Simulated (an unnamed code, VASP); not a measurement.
## ScSi2O3 in VASP and in the unnamed code

File INCAR:

```
SYSTEM = ScSi2O3
PREC = Accurate ; ENCUT = 600
EDIFF = 1E-7 ; ISMEAR = 0
SIGMA = 0.1 ; LREAL = .False.
LASPH = .True. ; NELM = 80
ALGO = Normal ; ISIF = 3
LWAVE = .False. ; LCHARG = .False.
GGA = PE ; IBRION = 2
NSW = 90 ; EDIFFG = -0.04
```

File KPOINTS:

```
Automatic mesh
0
Gamma
  6 6 4
  0 0 0
```

POSCAR

```
ScSi2O3
1.0
    3.1728226500      0.0000000000      0.0000000000
    0.0000000000      3.1728226500      0.0000000000
    0.0000000000      0.0000000000      6.7467778400
Sc Si O
1 2 3
Direct
    0.0000000000      0.0000000000      0.6217470200
    0.5000000000      0.5000000000      0.7365469900
    0.0000000000      0.0000000000      0.2648670100
    0.5000000000      0.0000000000      0.9998509900
    0.0000000000      0.5000000000      0.9998509900
    0.5000000000      0.5000000000      0.3771390000
```

Input for the unnamed code:

```yaml
crystal:
  lattice:
    - [3.17282265, 0.0, 0.0]
    - [0.0, 3.17282265, 0.0]
    - [0.0, 0.0, 6.74677784]
  atoms:
    - { symbol: Sc, position: [0.0, 0.0, 0.62174702] }
    - { symbol: Si, position: [0.5, 0.5, 0.73654699] }
    - { symbol: Si, position: [0.0, 0.0, 0.26486701] }
    - { symbol: O, position: [0.5, 0.0, 0.99985099] }
    - { symbol: O, position: [0.0, 0.5, 0.99985099] }
    - { symbol: O, position: [0.5, 0.5, 0.377139] }
basis:
  ecutwfc: 420
kpoints:
  mp_grid: { grid: [6, 6, 4] }
hamiltonian:
  xc: pbe
scf:
  occupations: { method: gaussian, width: 0.1 }
  lower_state_search: "off"
output:
  forces: true
  stress: true
  eigenvalues: true
relax:
  adjacent_minimum: "off"
  f_tol: 0.04
  max_steps: 70
  cell: { stress_tol: 0.4 }
```

Change from the starting cell: species swapped into the Zr2As3Se type (P4mm, No. 99).

Alike in both runs: task relaxation of cell and atoms; functional PBE; k mesh 6 × 6 × 4; occupations gaussian, width 0.1 eV; no spin polarisation.

```csv
,VASP,unnamed code
version,VASP 6.6.1,unnamed code
potentials or method,"VASP PAW PBE potentials, release 64 (Sc_sv, Si, O), cutoff 600 eV","scalar-relativistic, plane waves, PAW"
valence electrons in the cell,37,37
```

|  | VASP | unnamed code | unnamed code less VASP |
| --- | --- | --- | --- |
| gap on the k mesh at the Fermi level, each at its own relaxed structure (eV) | none | none | - |
| relaxed volume (Å³/atom) | 13.48 | 13.50 | +0.026 |
| relaxed cell length with the largest relative difference (Å) | 7.835 | 7.861 | +0.0264 |

A gap of «none» marks a metal or a gap that the smearing closes.

Noted on VASP's run: the volume moved by over 15 %.

Run times:

|  | VASP | unnamed code |
| --- | --- | --- |
| wall time | not given | 101 s |
| run on | 1 core | 1 thread |
| processor | Intel Xeon 8259CL | Intel Xeon Platinum 8259CL (Skylake/Cascade Lake) |
| launch command | `mpirun -np 1 vasp_std > vasp.out` | `dft run input.yaml --threads 1 --pin off --max-ram 2560MiB --backend cpu --events-out ev --progress --plain --runs-dir out` |

Each time is that of a single run on a shared host, so it is rough. The unnamed code's time covers its whole relaxation, of 17 steps. The unnamed code was a development build.
